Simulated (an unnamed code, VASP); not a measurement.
**TaSe2 in VASP and in the unnamed code**

The input INCAR:

```
SYSTEM = TaSe2
ALGO = Normal
DIPOL = 0.5 0.5 0.631
EDIFF = 1E-6
ENCUT = 400
GGA = PS
GGA_COMPAT = .FALSE.
IDIPOL = 3
ISIF = 2
ISMEAR = 0
IVDW = 13
LASPH = .TRUE.
LCHARG = .FALSE.
LDIPOL = .TRUE.
LREAL = .FALSE.
LWAVE = .FALSE.
NBANDS = 18
NELM = 120
NELMDL = -8
PREC = Accurate
SIGMA = 0.04
```

The input KPOINTS:

```
k-points
0
G
  12 12 1
  0 0 0
```

POSCAR

```
TaSe2
1.0
    3.4345209457      0.0000000000      0.0000000000
   -1.7172604729      2.9743823888      0.0000000000
    0.0000000000      0.0000000000     25.1600000000
Se Ta
2 1
Direct
    0.3333333333      0.6666666667      0.5646753361
    0.3333333333      0.6666666667      0.6966988257
    0.0000000000      0.0000000000      0.6303579284
```

Input for the unnamed code:

```yaml
crystal:
  lattice:
    - [3.4345209457, 0.0, 0.0]
    - [-1.7172604729, 2.9743823888, 0.0]
    - [0.0, 0.0, 25.16]
  atoms:
    - { symbol: Se, position: [0.3333333333, 0.6666666667, 0.5646753361] }
    - { symbol: Ta, position: [0.0, 0.0, 0.6303579284] }
    - { symbol: Se, position: [0.3333333333, 0.6666666667, 0.6966988257] }
basis:
  ecutwfc: 420
kpoints:
  mp_grid: { grid: [12, 12, 1] }
hamiltonian:
  xc: pbesol
  dispersion: d4
  pseudopotentials: { kind: paw, paw: { folder: soft_1 } }
scf:
  occupations: { method: gaussian, width: 0.04 }
  n_extra_bands: 7
  max_iter: 160
output:
  forces: true
  eigenvalues: true
  write_density: true
  write_potential: true
  elf: true
  volumetric_format: npy
efield:
  axis: 3
  dipole_correction: true
```

Alike in both runs: task single point; functional PBEsol; dispersion D4; k mesh 12 × 12 × 1; occupations gaussian, width 0.04 eV; no spin polarisation.

```csv
,VASP,unnamed code
version,VASP 6.6.1,unnamed code
potentials or method,"VASP PAW PBE potentials, release 64 (Se, Ta_pv), cutoff 400 eV","scalar-relativistic, plane waves, PAW"
valence electrons in the cell,23,45
```

|  | VASP | unnamed code | unnamed code less VASP |
| --- | --- | --- | --- |
| gap on the k mesh at the Fermi level (eV) | none | none | - |
| rms of the force components (eV/Å) | 0.073 | 0.070 | -0.0030 |

VASP's potentials were made for PBE, not for PBEsol, and the unnamed code warns of the same on its side. A gap of «none» marks a metal or a gap that the smearing closes. VASP's potentials hold 23 valence electrons a cell and the unnamed code's 45, so a difference there can come from the potentials and not from the codes. The unnamed code's warnings: xc potential rough in thin density.

Spin-orbit coupling is off throughout.

How long it took:

- unnamed code: 11 s of wall time on 2 threads of an Arm Neoverse V2, started by `dft run input.yaml --threads 2 --pin off --max-ram 5120MiB --backend cpu --events-out ev --progress --plain --runs-dir out`.

Each run was timed once on a host shared with other jobs, which can slow it. A run may also have computed things that aren't shown. The unnamed code was a development build.
